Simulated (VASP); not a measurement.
# HfHCl3 in VASP: notebook, part 2 of 2

VASP 6.6.1.

### Step 4. Single point, PBE

This run uses another cell than the first one, of 36.70 Å³/atom.

Contents of INCAR:

```
ALGO = Normal
EDIFF = 1E-6
ENCUT = 520
GGA = PE
ISIF = 2
ISMEAR = 0
LASPH = T
LCHARG = F
LREAL = F
LWAVE = F
NBANDS = 43
NELM = 80
PREC = Accurate
SIGMA = 0.1
```

Contents of KPOINTS:

```
k-points
0
Gamma
  2 2 2
```

Contents of POSCAR:

```
HfHCl3
1.0
   -1.9018155813      0.0013787241      5.7921026241
    7.4937612530      0.0138604013      0.1554529264
    0.0151497606      8.3970372089      0.0072339500
Hf H Cl
2 2 6
Direct
    0.7537353350      0.9861893784      0.8901250459
    0.2523972962      0.9829325614      0.1098756733
    0.0792518151      0.0674038898      0.9354872893
    0.5783546954      0.0658970749      0.0653185061
    0.7968751874      0.2890454137      0.8033462068
    0.7963321214      0.8300599912      0.6584593716
    0.3289306375      0.7889747512      0.8832335106
    0.2939210193      0.2832070519      0.2006853313
    0.2927605022      0.8203666117      0.3392806822
    0.8274413906      0.7859232758      0.1141883827
```

Potentials or basis: VASP PAW PBE potentials, release 64 (Hf_pv, H, Cl).

Launch:

```sh
cat potpaw_PBE.64/Hf_pv/POTCAR potpaw_PBE.64/H/POTCAR potpaw_PBE.64/Cl/POTCAR > POTCAR
mpirun -np 1 vasp_std > vasp.out
```

OUTCAR:

```text
EDIFF = 1E-6
   ENCUT = 520
   GGA = PE
   ISIF = 2
   ISMEAR = 0
   LASPH = T
   LREAL = F
   NELM = 80
   PREC = Accurate

 ion  position               nearest neighbor table
   1  0.754  0.986  0.890-   3 1.94   4 2.01   5 2.32   6 2.33  10 2.52   7 2.58   2 3.56   2 3.56

   2  0.252  0.983  0.110-   4 1.94   3 2.01   8 2.32   9 2.33   7 2.52  10 2.58   1 3.56   1 3.56

   3  0.079  0.067  0.935-   1 1.94   2 2.01
   4  0.578  0.066  0.065-   2 1.94   1 2.01
   5  0.797  0.289  0.803-   1 2.32
   6  0.796  0.830  0.658-   1 2.33
   7  0.329  0.789  0.883-   2 2.52   1 2.58
   8  0.294  0.283  0.201-   2 2.32
   9  0.293  0.820  0.339-   2 2.33
  10  0.827  0.786  0.114-   1 2.52   2 2.58

  LATTYP: Found a triclinic cell.
 ALAT       =     8.1635473694
 B/A-ratio  =     0.7467758048
 C/A-ratio  =     1.0286035729
 COS(alpha) =     0.0004818188
 COS(beta)  =     0.0037302028
 COS(gamma) =     0.4785030485

  Lattice vectors:

 A1 = (  -5.5919456717,  -0.0152391254,  -5.9475555505)
 A2 = (   1.9018155813,  -0.0013787241,  -5.7921026241)
 A3 = (  -0.0151497606,  -8.3970372089,  -0.0072339500)

Analysis of symmetry for initial positions (statically):
=====================================================================
 Subroutine PRICEL returns:
 Original cell was already a primitive cell.

 Routine SETGRP: Setting up the symmetry group for a
 triclinic supercell.

 Subroutine GETGRP returns: Found  1 space group operations
 (whereof  1 operations were pure point group operations)
 out of a pool of  2 trial point group operations.

The static configuration has the point symmetry C_1 .

Analysis of symmetry for dynamics (positions and initial velocities):
=====================================================================
 Subroutine PRICEL returns:
 Original cell was already a primitive cell.
[... 132 lines left out ...]
   GGA     = PE    functional components
   LHFCALC =     F    Hartree Fock is set to
   AEXX    =    0.0000 exact exchange contribution
   IVDW    =     0    specifies the selected vdW correction
   LEPSILON=     F    determine dielectric tensor
   LRPA    =     F    only Hartree local field effects (RPA)
 non-spin polarized calculation
 Gauss-broadening in eV      SIGMA  =   0.10
  energy-cutoff  :      520.00
  volume of cell :      366.95
 maximum number of plane-waves:      9906
 NGX is ok and might be reduce to    48
   NGX = 23   NGY = 27   NGZ = 31

 number of electron      63.9999999 magnetization

 Free energy of the ion-electron system (eV)
  ---------------------------------------------------
  ext. energy  EPLUGINS =         0.00000000
  ---------------------------------------------------
  free energy    TOTEN  =       -51.52739238 eV

  energy without entropy =      -51.52739238  energy(sigma->0) =      -51.52739238

 E-fermi :  -2.8285     XC(G=0):  -6.1434

 val. band max:       -3.2759640747   @ k =   0.0000   0.0000   0.0000
 cond. band min:       0.5611547480   @ k =   0.0000   0.0000   0.0000
 fundamental gap:      3.8371188227
 Fermi energy:        -2.8284566922

 k-point     1 :       0.0000    0.0000    0.0000
  band No.  band energies     occupation
      1     -32.8869      2.00000
      2     -32.8729      2.00000
      3     -32.8402      2.00000
      4     -32.8240      2.00000
      5     -32.7999      2.00000
      6     -32.7318      2.00000
[... 357 lines left out ...]
     42       3.9098      0.00000
     43       4.9247      0.00000

------------------------ aborting loop because EDIFF is reached ----------------------------------------

  FORCE on cell =-STRESS in cart. coord.  units (eV):
  Direction    XX          YY          ZZ          XY          YZ          ZX
  --------------------------------------------------------------------------------------
  -------------------------------------------------------------------------------------
  Total       -0.8136047     -0.6459784     -0.4896118      0.0047679      0.0002204     -0.0304558
  in kB       -3.5523481     -2.8204608     -2.1377356      0.0208174      0.0009622     -0.1329756
  external PRESSURE =      -2.8368482 kB  Pullay stress =       0.0000000 kB

 VOLUME and BASIS-vectors are now :
 -----------------------------------------------------------------------------
  energy-cutoff  :      520.00
  volume of cell :      366.95
      direct lattice vectors                 reciprocal lattice vectors
    -1.901815581  0.001378724  5.792102624    -0.003556994 -0.000141311  0.171480982
     7.493761253  0.013860401  0.155452926     0.132542061 -0.000276621  0.043519764
     0.015149761  8.397037209  0.007233950    -0.000218194  0.119090103 -0.000099991

 POSITION                                       TOTAL-FORCE (eV/Angst)
 -----------------------------------------------------------------------------------
      5.97029      7.48912      4.52546        -0.001773     -0.044910     -0.003789
      6.88751      0.93660      1.61551        -0.002585      0.041972     -0.006101
      0.36856      7.85637      0.47628        -0.013141      0.009240     -0.017176
     -0.60512      0.55019      3.36061        -0.012076     -0.008121     -0.016202
      0.66270      6.75083      4.66633        -0.093090      0.027449     -0.010051
      4.71577      5.54171      4.74624         0.052905      0.081902     -0.002734
      5.30020      7.42793      2.03424         0.052513      0.047757      0.032934
      1.56634      1.68949      1.74790        -0.090968     -0.028523     -0.008477
      5.59600      2.86073      1.82568         0.054597     -0.080495     -0.003455
      4.31761      0.97088      4.91563         0.053618     -0.046270      0.035051
 -----------------------------------------------------------------------------------
    total drift:                               -0.000539     -0.000169     -0.001220

  FREE ENERGIE OF THE ION-ELECTRON SYSTEM (eV)
  ---------------------------------------------------
  free  energy   TOTEN  =       -51.5273923752 eV

  energy  without entropy=      -51.5273923752  energy(sigma->0) =      -51.52739238
```

OSZICAR:

```text
N       E                     dE             d eps       ncg     rms          rms(c)
DAV:   1     0.449611978192E+03    0.44961E+03   -0.27729E+04   752   0.122E+03
DAV:   2    -0.444749379136E+01   -0.45406E+03   -0.44016E+03   956   0.257E+02
DAV:   3    -0.546138425264E+02   -0.50166E+02   -0.49795E+02   848   0.822E+01
DAV:   4    -0.557497152911E+02   -0.11359E+01   -0.11320E+01   848   0.147E+01
DAV:   5    -0.557814524570E+02   -0.31737E-01   -0.31706E-01   808   0.250E+00    0.695E+01
DAV:   6    -0.519175991626E+02    0.38639E+01   -0.66342E+00   773   0.103E+01    0.478E+01
DAV:   7    -0.517274678823E+02    0.19013E+00   -0.48709E+00   816   0.918E+00    0.696E+00
DAV:   8    -0.515444588744E+02    0.18301E+00   -0.88581E-01   751   0.421E+00    0.225E+00
DAV:   9    -0.515282053350E+02    0.16254E-01   -0.81532E-02   840   0.135E+00    0.147E+00
DAV:  10    -0.515272311253E+02    0.97421E-03   -0.21089E-02   832   0.559E-01    0.104E+00
DAV:  11    -0.515274203080E+02   -0.18918E-03   -0.67151E-04   784   0.133E-01    0.101E-01
DAV:  12    -0.515274063512E+02    0.13957E-04   -0.67857E-05   888   0.389E-02    0.921E-02
DAV:  13    -0.515273944138E+02    0.11937E-04   -0.32801E-05   800   0.283E-02    0.215E-02
DAV:  14    -0.515273928004E+02    0.16134E-05   -0.63123E-06   832   0.112E-02    0.217E-02
DAV:  15    -0.515273923752E+02    0.42518E-06   -0.10857E-06   472   0.525E-03
   1 F= -.51527392E+02 E0= -.51527392E+02  d E =-.259418E-10
```

Wall time 4.4 min (1 thread of Intel Xeon Platinum 8259CL at 2.50GHz (Skylake/Cascade Lake), shared host); peak memory 0.48 GiB.

Results:

| Property | Result |
| --- | --- |
| Free energy | -51.5274 eV |
| Pressure | -0.3 GPa |
| Largest force | 0.098 eV/Å |
| Band gap on the k mesh | 3.84 eV |

Forces in eV/Å, atoms in the order of the input:
```
Hf  -0.002 -0.045 -0.004
Hf  -0.003  0.042 -0.006
H   -0.013  0.009 -0.017
H   -0.012 -0.008 -0.016
Cl  -0.093  0.027 -0.010
Cl   0.053  0.082 -0.003
Cl   0.053  0.048  0.033
Cl  -0.091 -0.029 -0.008
Cl   0.055 -0.080 -0.003
Cl   0.054 -0.046  0.035
```

Stress tensor (GPa, compression positive):
```
-0.36  0.00 -0.01
 0.00 -0.28  0.00
-0.01  0.00 -0.21
```

Caveat: the k points lie up to 0.54 Å⁻¹ apart; spin-orbit coupling is left out, which moves the levels of the heavy elements. A k mesh can miss the band edges.

### Step 5. Overview

```tsv
cell	k mesh	smearing	gap on the mesh (eV)	pressure (GPa)	largest force (eV/Å)
a = 6.940, b = 7.741, c = 6.089 Å, angles 90.0, 108.0, 90.0°, 10 atoms, atomic positions A	2 × 2 × 3	gaussian 0.15 eV	3.77	0.0	0.12
a = 6.102, b = 7.391, c = 8.264 Å, angles 90.0, 90.0, 107.2°, 10 atoms, atomic positions B	2 × 2 × 2	gaussian 0.1 eV	3.83	-0.3	0.10
a = 6.096, b = 7.495, c = 8.397 Å, angles 89.8, 90.0, 107.0°, 10 atoms, atomic positions C	2 × 2 × 2	gaussian 0.1 eV	3.84	-0.3	0.10
```

Alike in all rows: task single point; level PBE; potentials or basis VASP PAW PBE potentials, release 64 (Hf_pv, H, Cl); no spin polarisation; cutoff (eV) 520.

Caveats: all runs use coarse meshes; spin-orbit coupling is left out, which moves the levels of the heavy elements; this functional lacks dispersion, which binds layers or chains, so the pressure and a relaxed spacing across them are unreliable (at least some runs).

Absolute energies hang on the potentials; compare differences alone.
